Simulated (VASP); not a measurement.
# Hf (P6_3/mmc) in VASP: notebook, part 2 of 2

VASP 6.6.1. Earlier steps stand in the parts before.

**3. Single point, PBEsol+D3(BJ)**

This run uses another cell than the first one, of 21.76 Å³/atom.

Contents of INCAR:

```
SYSTEM = Hf
  PREC = Accurate
  ENCUT = 500
  EDIFF = 1E-6
  ISMEAR = 0
  SIGMA = 0.1
  LREAL = .FALSE.
  LASPH = .TRUE.
  NELM = 120
  ALGO = Normal
  ISIF = 2
  LWAVE = .FALSE.
  LCHARG = .FALSE.
  GGA = PS
  IVDW = 12
  NBANDS = 17
  GGA_COMPAT = .FALSE.
```

Contents of KPOINTS:

```
Automatic mesh
0
G
  6 6 4
  0 0 0
```

Contents of POSCAR:

```
Hf
1.0
    3.1700000000      0.0000000000      0.0000000000
   -1.5850000000      2.7453005000      0.0000000000
    0.0000000000      0.0000000000      5.0000000000
Hf
2
Direct
    0.3333333000      0.6666667000      0.2500000000
    0.6666667000      0.3333333000      0.7500000000
```

Potentials or basis: VASP PAW PBE potentials, release 64 (Hf_pv).

Launch:

```sh
$ cat potpaw_PBE.64/Hf_pv/POTCAR > POTCAR
$ mpirun -np 1 vasp_std > vasp.out
```

OUTCAR:

```text
SYSTEM = Hf
   PREC = Accurate
   ENCUT = 500
   EDIFF = 1E-6
   ISMEAR = 0
   LREAL = .FALSE.
   LASPH = .TRUE.
   NELM = 120
   ISIF = 2
   GGA = PS
   IVDW = 12
 IVDW          = 12

 ion  position               nearest neighbor table
   1  0.333  0.667  0.250-   2 3.10   2 3.10   2 3.10   2 3.10   2 3.10   2 3.10
   2  0.667  0.333  0.750-   1 3.10   1 3.10   1 3.10   1 3.10   1 3.10   1 3.10

  LATTYP: Found a hexagonal cell.
 ALAT       =     3.1700000000
 C/A-ratio  =     1.5772870662

  Lattice vectors:

 A1 = (   3.1700000000,   0.0000000000,   0.0000000000)
 A2 = (  -1.5850000000,   2.7453005000,   0.0000000000)
 A3 = (   0.0000000000,   0.0000000000,   5.0000000000)

Analysis of symmetry for initial positions (statically):
=====================================================================
 Subroutine PRICEL returns:
 Original cell was already a primitive cell.

 Routine SETGRP: Setting up the symmetry group for a
 hexagonal supercell.

 Subroutine GETGRP returns: Found 24 space group operations
 (whereof 12 operations were pure point group operations)
 out of a pool of 24 trial point group operations.

The static configuration has the point symmetry D_3d.
 The point group associated with its full space group is D_6h.

Analysis of symmetry for dynamics (positions and initial velocities):
=====================================================================
 Subroutine PRICEL returns:
 Original cell was already a primitive cell.

 Routine SETGRP: Setting up the symmetry group for a
 hexagonal supercell.

 Subroutine GETGRP returns: Found 24 space group operations
 (whereof 12 operations were pure point group operations)
 out of a pool of 24 trial point group operations.

The dynamic configuration has the point symmetry D_3d.
 The point group associated with its full space group is D_6h.

 Subroutine INISYM returns: Found 24 space group operations
 (whereof 12 operations are pure point group operations),
 and found     1 'primitive' translations

----------------------------------------------------------------------------------------

                                     Primitive cell

  volume of cell :      43.5130

  direct lattice vectors                    reciprocal lattice vectors
     3.170000000  0.000000000  0.000000000     0.315457413  0.182129424  0.000000000
    -1.585000000  2.745300500  0.000000000     0.000000000  0.364258849  0.000000000
     0.000000000  0.000000000  5.000000000     0.000000000  0.000000000  0.200000000

  length of vectors
     3.170000000  3.169999974  5.000000000     0.364258846  0.364258849  0.200000000

  position of ions in fractional coordinates (direct lattice)
     0.333333300  0.666666700  0.250000000
     0.666666700  0.333333300  0.750000000

  ion indices of the primitive-cell ions
   primitive index   ion index
                 1           1
                 2           2

----------------------------------------------------------------------------------------

 KPOINTS: Automatic mesh

Automatic generation of k-mesh.
 Grid dimensions read from file:
 generate k-points for:    6    6    4

 Generating k-lattice:

  Cartesian coordinates                     Fractional coordinates (reciprocal lattice)
     0.052576236  0.030354904  0.000000000     0.166666667  0.000000000  0.000000000
     0.000000000  0.060709808  0.000000000     0.000000000  0.166666667  0.000000000
     0.000000000  0.000000000  0.050000000     0.000000000  0.000000000  0.250000000

  Length of vectors
     0.060709808  0.060709808  0.050000000

  Shift w.r.t. Gamma in fractional coordinates (k-lattice)
     0.000000000  0.000000000  0.000000000

 Subroutine IBZKPT returns following result:
 ===========================================

 Found     21 irreducible k-points:

 Following reciprocal coordinates:
            Coordinates               Weight
  0.000000  0.000000  0.000000      1.000000
  0.166667  0.000000  0.000000      6.000000
  0.333333 -0.000000  0.000000      6.000000
  0.500000  0.000000  0.000000      3.000000
  0.166667  0.166667  0.000000      6.000000
  0.333333  0.166667  0.000000     12.000000
[... 13 lines left out ...]
  0.333333  0.166667  0.500000     12.000000
  0.333333  0.333333  0.500000      2.000000
   k-points           NKPTS =     21   k-points in BZ     NKDIM =     21   number of bands    NBANDS=     17
   number of dos      NEDOS =    301   number of ions     NIONS =      2
   total plane-waves  NPLWV =  20736
   dimension x,y,z NGX =    24 NGY =   24 NGZ =   36
   dimension x,y,z NGXF=    48 NGYF=   48 NGZF=   72
   ions per type =               2
   NGX,Y,Z   is equivalent  to a cutoff of  12.59, 12.59, 11.97 a.u.
   NGXF,Y,Z  is equivalent  to a cutoff of  25.17, 25.17, 23.94 a.u.
 SYSTEM =  Hf
   PREC   = accura    normal or accurate (medium, high low for compatibility)
   ISTART =      0    job   : 0-new  1-cont  2-samecut
   ICHARG =      2    charge: 1-file 2-atom 10-const
   ISPIN  =      1    spin polarized calculation?
   LNONCOLLINEAR =      F non collinear calculations
   LSORBIT =      F    spin-orbit coupling
   LASPH  =      T    aspherical Exc in radial PAW
   ENCUT  =  500.0 eV  36.75 Ry    6.06 a.u.   5.78  5.78  9.12*2*pi/ulx,y,z
   NELM   =    120;   NELMIN=  2; NELMDL= -5     # of ELM steps
   EDIFF  = 0.1E-05   stopping-criterion for ELM
   LREAL  =      F    real-space projection
   EDIFFG = 0.1E-04   stopping-criterion for IOM
   NSW    =      0    number of steps for IOM
   IBRION =     -1    ionic relax: 0-MD 1-quasi-New 2-CG
   NFREE  =      0    steps in history (QN), initial steepest desc. (CG)
   ISIF   =      2    stress and relaxation
   ISYM   =      2    0-nonsym 1-usesym 2-fastsym
   POTIM  = 0.5000    time-step for ionic-motion
   TEBEG  =    0.0;   TEEND  =   0.0 temperature during run
   PSTRESS=    0.0 pullay stress
   NELECT =      20.0000    total number of electrons
   NUPDOWN=      -1.0000    fix difference up-down
   EMIN   =  10.00;   EMAX   =-10.00  energy-range for DOS
   EFERMI =   0.00;   METHOD = LEGACY
   ISMEAR =     0;   SIGMA  =   0.10  broadening in eV -4-tet -1-fermi 0-gaus
   EFERMI_NEDOS =   21; number of points for ismear=-14 and -15
   IALGO  =     38    algorithm
   IMIX   =      4    mixing-type and parameters
     AMIX     =   0.40;   BMIX     =  1.00
     AMIX_MAG =   1.60;   BMIX_MAG =  1.00
  volume/ion in A,a.u.               =      21.76       146.82
  Fermi-wavevector in a.u.,A,eV,Ry     =   1.263412  2.387503 21.717765  1.596211
  Thomas-Fermi vector in A             =   2.396770
   LORBIT       =      0    0 simple, 1 ext, 2 COOP (PROOUT), +10 PAW based schemes
   GGA     = PS    functional components
   LHFCALC =     F    Hartree Fock is set to
   AEXX    =    0.0000 exact exchange contribution
   IVDW    =    12    specifies the selected vdW correction
   LEPSILON=     F    determine dielectric tensor
   LRPA    =     F    only Hartree local field effects (RPA)
 non-spin polarized calculation
 Gauss-broadening in eV      SIGMA  =   0.10
  energy-cutoff  :      500.00
  volume of cell :       43.51
 maximum number of plane-waves:      1132
 NGX is ok and might be reduce to    24

 number of electron      19.9999999 magnetization

 Free energy of the ion-electron system (eV)
  ---------------------------------------------------
  ext. energy  EPLUGINS =         0.00000000
  ---------------------------------------------------
  free energy    TOTEN  =       -20.98080340 eV

  energy without entropy =      -20.96354485  energy(sigma->0) =      -20.97217412

 E-fermi :   5.0126     XC(G=0): -11.5190

 val. band max:        4.8911091464   @ k =   0.1667   0.0000   0.0000
 cond. band min:       5.0246325703   @ k =   0.3333   0.3333   0.2500
 fundamental gap:      0.1335234239
 Fermi energy:         5.0125625638

 k-point     1 :       0.0000    0.0000    0.0000
  band No.  band energies     occupation
      1     -26.0602      2.00000
      2     -25.2420      2.00000
      3     -25.2420      2.00000
      4     -25.0990      2.00000
      5     -25.0990      2.00000
      6     -25.0953      2.00000
[... 9 lines left out ...]
     16       7.6058      0.00000
     17      10.4273      0.00000
[... 381 lines left out ...]
 k-point    21 :       0.3333    0.3333    0.5000
  band No.  band energies     occupation
      1     -25.8357      2.00000
      2     -25.8357      2.00000
      3     -25.6007      2.00000
      4     -25.6007      2.00000
      5     -25.2449      2.00000
      6     -25.2449      2.00000
[... 9 lines left out ...]
     16      10.1416      0.00000
     17      13.8114      0.00000

------------------------ aborting loop because EDIFF is reached ----------------------------------------

 Edisp (eV)   -1.05438

 E8    (eV) :    -0.7962

  FORCE on cell =-STRESS in cart. coord.  units (eV):
  Direction    XX          YY          ZZ          XY          YZ          ZX
  --------------------------------------------------------------------------------------
  -------------------------------------------------------------------------------------
  Total      -1.43656    -1.43656    -1.20366     0.00000     0.00000     0.00000
  in kB     -52.89522   -52.89522   -44.31955     0.00000     0.00000     0.00000
  external pressure =      -50.04 kB  Pullay stress =        0.00 kB

 VOLUME and BASIS-vectors are now :
 -----------------------------------------------------------------------------
  energy-cutoff  :      500.00
  volume of cell :       43.51
      direct lattice vectors                 reciprocal lattice vectors
     3.170000000  0.000000000  0.000000000     0.315457413  0.182129424  0.000000000
    -1.585000000  2.745300500  0.000000000     0.000000000  0.364258849  0.000000000
     0.000000000  0.000000000  5.000000000     0.000000000  0.000000000  0.200000000

 POSITION                                       TOTAL-FORCE (eV/Angst)
 -----------------------------------------------------------------------------------
     -0.00000      1.83020      1.25000        -0.000000      0.000000      0.000000
      1.58500      0.91510      3.75000         0.000000     -0.000000      0.000000
 -----------------------------------------------------------------------------------
    total drift:                                0.000006     -0.000004      0.000009

  FREE ENERGIE OF THE ION-ELECTRON SYSTEM (eV)
  ---------------------------------------------------
  free  energy   TOTEN  =       -22.0351794744 eV

  energy  without entropy=      -22.0179209222  energy(sigma->0) =      -22.02655020
```

OSZICAR:

```text
N       E                     dE             d eps       ncg     rms          rms(c)
DAV:   1     0.495101584334E+02    0.49510E+02   -0.11310E+04   730   0.110E+03
DAV:   2    -0.199087089967E+02   -0.69419E+02   -0.67754E+02   912   0.249E+02
DAV:   3    -0.217302650198E+02   -0.18216E+01   -0.18006E+01   933   0.269E+01
DAV:   4    -0.217443218683E+02   -0.14057E-01   -0.14046E-01   884   0.278E+00
DAV:   5    -0.217444605940E+02   -0.13873E-03   -0.13869E-03   947   0.247E-01    0.673E+01
DAV:   6    -0.211856965005E+02    0.55876E+00   -0.49696E-01   836   0.445E+00    0.396E+01
DAV:   7    -0.209907958714E+02    0.19490E+00   -0.80874E-01   845   0.545E+00    0.176E+00
DAV:   8    -0.209807159470E+02    0.10080E-01   -0.49531E-02   822   0.146E+00    0.586E-01
DAV:   9    -0.209808106919E+02   -0.94745E-04   -0.11547E-03   969   0.239E-01    0.207E-01
DAV:  10    -0.209808034547E+02    0.72371E-05   -0.49395E-05   823   0.485E-02    0.238E-01
DAV:  11    -0.209808033988E+02    0.55899E-07   -0.65142E-06   875   0.173E-02
   1 F= -.22035179E+02 E0= -.22026550E+02  d E =-.172586E-01
```

stdout:

```text
POSCAR found type information on POSCAR Hf
 POSCAR found :  1 types and       2 ions
 scaLAPACK will be used
 -----------------------------------------------------------------------------
|                                                                             |
|                                                                             |
|     You enforced a specific xc type in the INCAR file but a different       |
|     I HOPE YOU KNOW WHAT YOU ARE DOING!                                     |
|                                                                             |
 -----------------------------------------------------------------------------

 LDA part: xc-table for (Slater+PW92), standard interpolation
 POSCAR, INCAR and KPOINTS ok, starting setup
 FFT: planning ... GRIDC
 FFT: planning ... GRID_SOFT
 FFT: planning ... GRID
 WAVECAR not read
 entering main loop
```

Wall time 9.5 s (1 thread of Intel Xeon 8481C, shared host); peak memory 0.17 GiB.

What came out:

```
Free energy                : -22.0352 eV
Pressure                   : -5.0 GPa
Band gap on the k mesh     : zero (bands 10 and 11 overlap by 1.32 eV)
Dispersion energy per atom : -0.527 eV
```

Stress tensor (GPa, compression positive):
```
-5.29  0.00  0.00
 0.00 -5.29  0.00
 0.00  0.00 -4.43
```

Caveat: the k points lie up to 0.38 Å⁻¹ apart, too coarse for converged energies and pressures of a metal; the PAW data sets were made with another functional, which shifts forces and pressure a little; spin-orbit coupling is left out, which moves the levels of the heavy elements.

The gap in the log of VASP goes by the Fermi energy; the results here count the filled bands.